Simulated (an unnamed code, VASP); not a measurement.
**Ag3O4 in VASP and in the unnamed code**

```xyz
7
Lattice="4.4753 0.0000 0.0000 0.0000 4.4753 0.0000 0.0000 0.0000 4.4753" Properties=species:S:1:pos:R:3 pbc="T T T"
Ag    2.2377    2.2377    0.0000
Ag    0.0000    2.2377    2.2377
Ag    2.2377    0.0000    2.2377
O     2.2377    2.2377    2.2377
O     2.2377    0.0000    0.0000
O     0.0000    2.2377    0.0000
O     0.0000    0.0000    2.2377
```

Change from the starting cell: species swapped into the W3N4 type (Pm-3m, No. 221).

Alike in both runs: functional PBE; k mesh 4 × 4 × 4; occupations gaussian, width 0.1 eV; no spin polarisation.

The unnamed code relaxed the structure, and its values are those at the end. VASP's run is a single point on that final structure, the one shown.

|  | VASP | unnamed code |
| --- | --- | --- |
| version | VASP 6.6.1 | unnamed code |
| potentials or method | VASP PAW PBE potentials, release 64 (Ag, O), cutoff 520 eV | scalar-relativistic, plane waves, PAW |
| valence electrons in the cell | 57 | 81 |

VASP gave:

- gap on the k mesh at the Fermi level (eV): none
- pressure (GPa): -0.1

Question: Estimate the unnamed code's values.

Answer: gap on the k mesh at the Fermi level (eV): none; pressure (GPa): 0.1.

A gap of «none» marks a metal or a gap that the smearing closes. With one functional, cell and mesh, what is left measures potentials, basis and numerics. VASP's potentials hold 57 valence electrons a cell and the unnamed code's 81, so a difference there can come from the potentials and not from the codes.

Time and hardware:

- unnamed code: 14 s of wall time on 1 thread of an Arm Neoverse V2, started by `dft run input.yaml --threads 1 --pin off --max-ram 2048MiB --backend cpu --events-out ev --progress --plain --runs-dir out`.

Each time is that of a single run on a host shared with other jobs, which can slow it. The unnamed code's time covers its whole relaxation, of 7 steps. The unnamed code was a development build. These times show the scale of the cost.
